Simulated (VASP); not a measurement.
A run of VASP 6.6.1 is set up as follows.

The input INCAR:

```
PREC = Accurate
ENCUT = 520
EDIFF = 1E-6
ISMEAR = 0
SIGMA = 0.01
LREAL = False
LASPH = True
NELM = 60
ALGO = Normal
ISIF = 2
LWAVE = False
LCHARG = False
GGA = PS
NBANDS = 37
```

File KPOINTS:

```
regular mesh
0
Gamma
  4 6 6
```

The input POSCAR:

```
PbF2
1.0
    5.9426398575      0.0000000000      0.0000000000
    0.0000000000      2.9614767831      2.9705869705
    0.0000000000     -2.9614767831      2.9705869705
Pb F
2 4
Direct
    0.5000000000      0.9774790000      0.9774790000
    0.0000000000      0.4774790000      0.4774790000
    0.7647730000      0.9736080000      0.4586660000
    0.2352270000      0.4586660000      0.9736080000
    0.7352270000      0.4736080000      0.9586660000
    0.2647730000      0.9586660000      0.4736080000
```

Potentials or basis: VASP PAW PBE potentials, release 64 (Pb_d, F).

Command:

```bash
$ cat potpaw_PBE.64/Pb_d/POTCAR potpaw_PBE.64/F/POTCAR > POTCAR
$ mpirun -np 1 vasp_std > vasp.out
```

**Question.** Predict the band gap on the k mesh.

**Answer.** 4.28 eV.

**Question.** Estimate the largest force.

**Answer.** 0.082 eV/Å.

**Question.** What does it give for the pressure?

**Answer.** -1.3 GPa.

Forces in eV/Å, atoms in the order of the input:
```
Pb   0.000  0.000 -0.055
Pb   0.000  0.000 -0.055
F   -0.062 -0.045  0.027
F    0.062  0.045  0.027
F    0.062 -0.045  0.027
F   -0.062  0.045  0.027
```

Caveat: the PAW data sets were made with another functional, which shifts forces and pressure a little; spin-orbit coupling is left out, which moves the levels of the heavy elements. A k mesh can miss the band edges.

The PBEsol single point behind this (6 atoms in its input) took 90 s (wall time) on one MPI rank of Intel Xeon Platinum 8488C (Sapphire Rapids). The host was shared with other jobs.
